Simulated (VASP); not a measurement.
Si4Se3:

```
CELL_PARAMETERS angstrom
-3.58081 3.58081 3.60761
3.58081 -3.58081 3.60761
3.58081 3.58081 -3.60761
ATOMIC_POSITIONS crystal
Si 0.90502 0.14166 0.23664
Si 0.90502 0.66839 0.76336
Si 0.14166 0.90502 0.23664
Si 0.66839 0.90502 0.76336
Se 0.68445 0.18445 0.50000
Se 0.18445 0.68445 0.50000
Se 0.62741 0.62741 0.00000
```

The cell was generated, and may not be a known phase.

* Program: VASP 6.6.1
* Task: relaxation of cell and atoms
* Functional: PBE
* Potentials or basis: VASP PAW PBE potentials, release 64 (Si, Se)
* Cutoff: 600 eV
* k mesh: 6 × 6 × 6
* Occupations: gaussian, width 0.1 eV
* Spin: no spin polarisation

At the start: pressure 0.4 GPa; volume 26.43 Å³/atom.

Question: Where does the relaxation end?

Answer: Over 13 steps the energy falls by 8.8 meV/atom and the volume is 27.14 Å³/atom (+2.7 %); space group I4mm (No. 107, to 0.1 Å) before and after.

The path:
```csv
step,energy change (eV),largest force (eV/Å),pressure (GPa),volume (Å³)
1,0.0000,0.0822,0.41,185.03
2,-0.0095,0.1644,-0.14,186.85
3,-0.0103,0.2609,-0.36,187.59
4,-0.0186,0.2744,-0.29,187.50
5,-0.0361,0.3183,-0.03,187.17
6,-0.0295,0.3952,0.56,186.21
7,-0.0406,0.3418,0.21,186.85
8,-0.0495,0.2672,0.20,187.36
9,-0.0551,0.1484,0.20,188.17
10,-0.0591,0.1241,0.02,189.20
11,-0.0606,0.0972,-0.17,190.30
12,-0.0612,0.0287,0.05,189.86
13,-0.0613,0.0077,0.00,189.96
```

Final structure:
```
CELL_PARAMETERS angstrom
-3.49140 3.49140 3.89588
3.49140 -3.49140 3.89588
3.49140 3.49140 -3.89588
ATOMIC_POSITIONS crystal
Si 0.89957 0.14258 0.24301
Si 0.89957 0.65656 0.75699
Si 0.14258 0.89957 0.24301
Si 0.65656 0.89957 0.75699
Se 0.68731 0.18731 0.50000
Se 0.18731 0.68731 0.50000
Se 0.64353 0.64353 0.00000
```

The PBE cell relaxation behind this (7 atoms in its input) took 11 min of wall time on one MPI rank of Intel Xeon 6975P-C (Granite Rapids). Launch command: `mpirun -np 1 vasp_std > vasp.out`. The host was shared with other jobs.
